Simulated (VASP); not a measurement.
# CH in VASP: relaxation of the atoms with PBEsol

Aim: the relaxation of the atoms of CH with PBEsol.

Everything below comes from runs of VASP 6.6.1. Logs are shortened: lines on timing, memory, paths and dates and some standing lists are left out, and cuts for length are marked.

## Step 1: The cell of the first run

The cell holds a molecule in a box, 2 atoms: a = 15.000 Å, b = 15.500 Å, c = 16.000 Å, α = 90.00°, β = 90.00°, γ = 90.00°.

## Step 2: Relaxation of the atoms, PBEsol, collinear spin

INCAR

```
SYSTEM = HC
PREC = Accurate
ENCUT = 640
EDIFF = 1E-7
ISMEAR = 0
SIGMA = 0.005
LREAL = .False.
LASPH = .True.
NELM = 200
ALGO = Normal
ISIF = 2
LWAVE = .False.
LCHARG = .False.
ISPIN = 2
MAGMOM = 1 0
LORBIT = 11
GGA = PS
IBRION = 2
NSW = 100
EDIFFG = -0.01
ISYM = 0
GGA_COMPAT = .False.
NELMIN = 4
NELMDL = -8
```

KPOINTS

```
regular mesh
0
Gamma
  1 1 1
  0 0 0
```

POSCAR

```
HC
1.0
   15.0000000000      0.0000000000      0.0000000000
    0.0000000000     15.5000000000      0.0000000000
    0.0000000000      0.0000000000     16.0000000000
C H
1 1
Direct
    0.5017982093      0.4990469909      0.4667333543
    0.4982017907      0.5009530091      0.5332666457
```

Potentials or basis: VASP PAW PBE potentials, release 64 (C, H).

Started as:

```
$ cat potpaw_PBE.64/C/POTCAR potpaw_PBE.64/H/POTCAR > POTCAR
$ mpirun -np 8 vasp_gam > vasp.out
```

OUTCAR:

```text
SYSTEM = HC
   PREC = Accurate
   ENCUT = 640
   EDIFF = 1E-7
   ISMEAR = 0
   LREAL = .False.
   LASPH = .True.
   NELM = 200
   ISIF = 2
   ISPIN = 2
   LORBIT = 11
   GGA = PS
   IBRION = 2
   NSW = 100
   EDIFFG = -0.01
   ISYM = 0
   NELMIN = 4
   NELMDL = -8

 ion  position               nearest neighbor table
   1  0.502  0.499  0.467-   2 1.07
   2  0.498  0.501  0.533-   1 1.07

IMPORTANT INFORMATION: All symmetrisations will be switched off!
NOSYMM: (Re-)initialisation of all symmetry stuff for point group C_1.

----------------------------------------------------------------------------------------

                                     Primitive cell

  volume of cell :    3720.0000

  direct lattice vectors                    reciprocal lattice vectors
    15.000000000  0.000000000  0.000000000     0.066666667  0.000000000  0.000000000
     0.000000000 15.500000000  0.000000000     0.000000000  0.064516129  0.000000000
     0.000000000  0.000000000 16.000000000     0.000000000  0.000000000  0.062500000

  length of vectors
    15.000000000 15.500000000 16.000000000     0.066666667  0.064516129  0.062500000

  position of ions in fractional coordinates (direct lattice)
     0.501798209  0.499046991  0.466733354
     0.498201791  0.500953009  0.533266646

  ion indices of the primitive-cell ions
   primitive index   ion index
                 1           1
                 2           2

----------------------------------------------------------------------------------------

 KPOINTS: regular mesh

Automatic generation of k-mesh.
 Grid dimensions read from file:
 generate k-points for:    1    1    1

 Generating k-lattice:

  Cartesian coordinates                     Fractional coordinates (reciprocal lattice)
     0.066666667  0.000000000  0.000000000     1.000000000  0.000000000  0.000000000
     0.000000000  0.064516129  0.000000000     0.000000000  1.000000000  0.000000000
     0.000000000  0.000000000  0.062500000     0.000000000  0.000000000  1.000000000

  Length of vectors
     0.066666667  0.064516129  0.062500000

  Shift w.r.t. Gamma in fractional coordinates (k-lattice)
     0.000000000  0.000000000  0.000000000

 Subroutine IBZKPT returns following result:
 ===========================================

 Found      1 irreducible k-points:

 Following reciprocal coordinates:
            Coordinates               Weight
  0.000000  0.000000  0.000000      1.000000
   k-points           NKPTS =      1   k-points in BZ     NKDIM =      1   number of bands    NBANDS=      8
   number of dos      NEDOS =    301   number of ions     NIONS =      2
   total plane-waves  NPLWV = ******
   dimension x,y,z NGX =   126 NGY =  128 NGZ =  140
   dimension x,y,z NGXF=   252 NGYF=  256 NGZF=  280
   ions per type =               1   1
   NGX,Y,Z   is equivalent  to a cutoff of  13.96, 13.73, 14.55 a.u.
   NGXF,Y,Z  is equivalent  to a cutoff of  27.93, 27.46, 29.09 a.u.
 SYSTEM =  HC
   PREC   = accura    normal or accurate (medium, high low for compatibility)
   ISTART =      0    job   : 0-new  1-cont  2-samecut
   ICHARG =      2    charge: 1-file 2-atom 10-const
   ISPIN  =      2    spin polarized calculation?
   LNONCOLLINEAR =      F non collinear calculations
   LSORBIT =      F    spin-orbit coupling
   LASPH  =      T    aspherical Exc in radial PAW
   ENCUT  =  640.0 eV  47.04 Ry    6.86 a.u.  30.94 31.97 33.00*2*pi/ulx,y,z
   NELM   =    200;   NELMIN=  4; NELMDL= -8     # of ELM steps
   EDIFF  = 0.1E-06   stopping-criterion for ELM
   LREAL  =      F    real-space projection
   EDIFFG = -.1E-01   stopping-criterion for IOM
   NSW    =    100    number of steps for IOM
   IBRION =      2    ionic relax: 0-MD 1-quasi-New 2-CG
   NFREE  =      1    steps in history (QN), initial steepest desc. (CG)
   ISIF   =      2    stress and relaxation
   ISYM   =      0    0-nonsym 1-usesym 2-fastsym
   POTIM  = 0.5000    time-step for ionic-motion
   TEBEG  =    0.0;   TEEND  =   0.0 temperature during run
   PSTRESS=    0.0 pullay stress
   NELECT =       5.0000    total number of electrons
   NUPDOWN=      -1.0000    fix difference up-down
   EMIN   =  10.00;   EMAX   =-10.00  energy-range for DOS
   EFERMI =   0.00;   METHOD = LEGACY
   ISMEAR =     0;   SIGMA  =   0.01  broadening in eV -4-tet -1-fermi 0-gaus
   EFERMI_NEDOS =   21; number of points for ismear=-14 and -15
   IALGO  =     38    algorithm
   IMIX   =      4    mixing-type and parameters
     AMIX     =   0.40;   BMIX     =  1.00
     AMIX_MAG =   1.60;   BMIX_MAG =  1.00
  volume/ion in A,a.u.               =    1860.00     12551.90
  Fermi-wavevector in a.u.,A,eV,Ry     =   0.180669  0.341415  0.444112  0.032641
  Thomas-Fermi vector in A             =   0.906350
   LORBIT       =     11    0 simple, 1 ext, 2 COOP (PROOUT), +10 PAW based schemes
   GGA     = PS    functional components
   LHFCALC =     F    Hartree Fock is set to
   AEXX    =    0.0000 exact exchange contribution
   IVDW    =     0    specifies the selected vdW correction
   LEPSILON=     F    determine dielectric tensor
   LRPA    =     F    only Hartree local field effects (RPA)
 conjugate gradient relaxation of ions
 spin polarized calculation
 Gauss-broadening in eV      SIGMA  =   0.01
  energy-cutoff  :      640.00
  volume of cell :     3720.00
 maximum number of plane-waves:     68319
 NGX is ok and might be reduce to   126

--------------------------------------- Ionic step        1  -------------------------------------------

 number of electron       5.0000000 magnetization       1.0000001

 Free energy of the ion-electron system (eV)
  ---------------------------------------------------
  ext. energy  EPLUGINS =         0.00000000
  ---------------------------------------------------
  free energy    TOTEN  =        -5.98249822 eV

  energy without entropy =       -5.98249822  energy(sigma->0) =       -5.98249822

------------------------ aborting loop because EDIFF is reached ----------------------------------------

  FORCE on cell =-STRESS in cart. coord.  units (eV):
  Direction    XX          YY          ZZ          XY          YZ          ZX
  --------------------------------------------------------------------------------------
  -------------------------------------------------------------------------------------
  Total       -0.0096466     -0.0098382      2.5082306     -0.0036035      0.0700972     -0.1281721
  in kB       -0.0041547     -0.0042373      1.0802769     -0.0015520      0.0301904     -0.0552028
  external PRESSURE =       0.3572950 kB  Pullay stress =       0.0000000 kB

 VOLUME and BASIS-vectors are now :
 -----------------------------------------------------------------------------
  energy-cutoff  :      640.00
  volume of cell :     3720.00
      direct lattice vectors                 reciprocal lattice vectors
    15.000000000  0.000000000  0.000000000     0.066666667  0.000000000  0.000000000
     0.000000000 15.500000000  0.000000000     0.000000000  0.064516129  0.000000000
     0.000000000  0.000000000 16.000000000     0.000000000  0.000000000  0.062500000
[... 73 lines left out ...]
 POSITION                                       TOTAL-FORCE (eV/Angst)
 -----------------------------------------------------------------------------------
      7.52895      7.73416      7.42901        -0.001815      0.001109      0.043522
      7.47105      7.76584      8.57099         0.001815     -0.001109     -0.043522
 -----------------------------------------------------------------------------------
    total drift:                                0.000005     -0.000110     -0.000039

  FREE ENERGIE OF THE ION-ELECTRON SYSTEM (eV)
  ---------------------------------------------------
  free  energy   TOTEN  =        -6.0664665166 eV

  energy  without entropy=       -6.0664665166  energy(sigma->0) =       -6.06646652

--------------------------------------- Ionic step        4  -------------------------------------------

 number of electron       5.0000001 magnetization       1.0000001

 Free energy of the ion-electron system (eV)
  ---------------------------------------------------
  ext. energy  EPLUGINS =         0.00000000
  ---------------------------------------------------
  free energy    TOTEN  =        -6.06650514 eV

  energy without entropy =       -6.06650514  energy(sigma->0) =       -6.06650514

 E-fermi :  -5.7930     XC(G=0):  -0.1662

 val. band max:       -5.8346234347   @ k =   0.0000   0.0000   0.0000
 cond. band min:      -5.4040567560   @ k =   0.0000   0.0000   0.0000
 fundamental gap:      0.4305666787
 Fermi energy:        -5.7930290575

 spin component 1

 k-point     1 :       0.0000    0.0000    0.0000
  band No.  band energies     occupation
      1     -15.9239      1.00000
      2      -7.5815      1.00000
      3      -5.8346      1.00000
      4      -5.4041      0.00000
      5      -0.4066      0.00000
      6       0.2030      0.00000
      7       0.4777      0.00000
      8       0.4911      0.00000
 Fermi energy:        -5.7930290575

 spin component 2

 k-point     1 :       0.0000    0.0000    0.0000
  band No.  band energies     occupation
      1     -14.9129      1.00000
      2      -7.0451      1.00000
      3      -4.7955      0.00000
      4      -3.3671      0.00000
      5      -0.2438      0.00000
      6       0.2508      0.00000
      7       0.5206      0.00000
      8       0.5603      0.00000

------------------------ aborting loop because EDIFF is reached ----------------------------------------

  FORCE on cell =-STRESS in cart. coord.  units (eV):
  Direction    XX          YY          ZZ          XY          YZ          ZX
  --------------------------------------------------------------------------------------
  -------------------------------------------------------------------------------------
  Total       -0.0154550     -0.0113496     -0.0266060      0.0000303     -0.0003795      0.0003577
  in kB       -0.0066564     -0.0048882     -0.0114590      0.0000131     -0.0001634      0.0001541
  external PRESSURE =      -0.0076679 kB  Pullay stress =       0.0000000 kB
[... 10 lines left out ...]
 POSITION                                       TOTAL-FORCE (eV/Angst)
 -----------------------------------------------------------------------------------
      7.52891      7.73419      7.42979         0.000147      0.000168      0.004718
      7.47109      7.76581      8.57021        -0.000147     -0.000168     -0.004718
 -----------------------------------------------------------------------------------
    total drift:                               -0.000002      0.000190     -0.000048

  FREE ENERGIE OF THE ION-ELECTRON SYSTEM (eV)
  ---------------------------------------------------
  free  energy   TOTEN  =        -6.0665051353 eV

  energy  without entropy=       -6.0665051353  energy(sigma->0) =       -6.06650514

 reached required accuracy - stopping structural energy minimisation

 total charge

# of ion       s       p       d       tot
------------------------------------------
    1        1.006   1.102   0.000   2.109
    2        0.618   0.040   0.000   0.657
--------------------------------------------------
tot          1.624   1.142   0.000   2.766

 magnetization (x)

# of ion       s       p       d       tot
------------------------------------------
    1        0.018   0.468   0.000   0.486
    2       -0.012   0.007   0.000  -0.005
--------------------------------------------------
tot          0.006   0.475   0.000   0.481
```

Wall time 11 min (8 MPI ranks of Intel Xeon Platinum 8488C (Sapphire Rapids), shared host); peak memory 1 GiB.

Results:

```
Free energy                                           : -6.0665 eV
Energy gained by relaxing                             : 42.0 meV/atom
Ionic steps                                           : 4
Largest force after relaxing                          : 0.005 eV/Å
Gap between the frontier levels                       : 0.43 eV
Net moment                                            : 1.00 μB per cell
Site moments                                          : C +0.49; H -0.01 μB
Valence electrons inside the program's atomic spheres : C 2.11; H 0.66
```

Forces in eV/Å, atoms in the order of the input:
```
C    0.000  0.000  0.005
H    0.000  0.000 -0.005
```

The path:
| step | energy change (eV) | largest force (eV/Å) | pressure (GPa) |
| --- | --- | --- | --- |
| 1 | 0.0000 | 2.3843 | 0.04 |
| 2 | 0.1424 | 2.5455 | -0.05 |
| 3 | -0.0840 | 0.0436 | 0.00 |
| 4 | -0.0840 | 0.0047 | 0.00 |

Final structure:
```cif
data_structure
_symmetry_space_group_name_H-M 'P 1'
_symmetry_Int_Tables_number 1
_cell_length_a 15.0000
_cell_length_b 15.5000
_cell_length_c 16.0000
_cell_angle_alpha 90.000
_cell_angle_beta 90.000
_cell_angle_gamma 90.000
_cell_volume 3720.00
loop_
_atom_site_label
_atom_site_type_symbol
_atom_site_fract_x
_atom_site_fract_y
_atom_site_fract_z
_atom_site_occupancy
C1 C 0.50193 0.49898 0.46436 1
H1 H 0.49807 0.50102 0.53564 1
```

Caveat: the PAW data sets were made with another functional, which shifts forces and pressure a little.
